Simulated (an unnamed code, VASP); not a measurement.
# Two plane-wave programs on TiAl3

```
Ti Al
1.0
     3.94834    0.00000    0.00000
     0.00000    3.94834    0.00000
     0.00000    0.00000    3.94834
Ti Al
1 3
Direct
  0.00000 0.00000 0.00000
  0.42085 0.50000 0.00000
  0.42085 0.00000 0.50000
  0.92085 0.50000 0.50000
```

Change from the starting cell: all Al atoms moved +0.312 Å, as atom 2 towards its neighbour atom 2 (Al) at 3.948 Å.

Alike in both runs: task single point; functional PBEsol; k mesh 12 × 12 × 12; occupations gaussian, width 0.15 eV; no spin polarisation.

|  | VASP | unnamed code |
| --- | --- | --- |
| version | VASP 6.6.1 | unnamed code |
| potentials or method | VASP PAW PBE potentials, release 64 (Ti_sv, Al) | scalar-relativistic, plane waves, PAW |
| plane-wave cutoff (eV) | 520 | 420 |
| valence electrons in the cell | 21 | 21 |

The unnamed code gave:

| Quantity | Value |
| --- | --- |
| gap on the k mesh at the Fermi level (eV) | none |
| pressure (GPa) | 3.2 |
| traceless stress, the component that is largest in VASP (GPa) | 0.73 |
| rms of the force components (eV/Å) | 1.005 |

Problem. Estimate VASP's values.

Solution. gap on the k mesh at the Fermi level (eV): none; pressure (GPa): 3.3; traceless stress, the component that is largest in VASP (GPa): 0.73; rms of the force components (eV/Å): 1.009.

VASP's potentials were made for PBE, not for PBEsol. Atom by atom the forces differ by 0.004 eV/Å (rms over components). A gap of «none» marks a metal or a gap that the smearing closes.

Time and hardware:

- unnamed code: 7.8 s of wall time on 1 thread of an Intel Xeon 6975P-C (Granite Rapids), started by `dft run input.yaml --threads 1 --pin off --max-ram 2560MiB --backend cpu --events-out ev --progress --plain --runs-dir out`.

Each time is that of a single run on a host shared with other jobs, which can slow it. A run may also have computed things that aren't shown. The unnamed code was a development build.
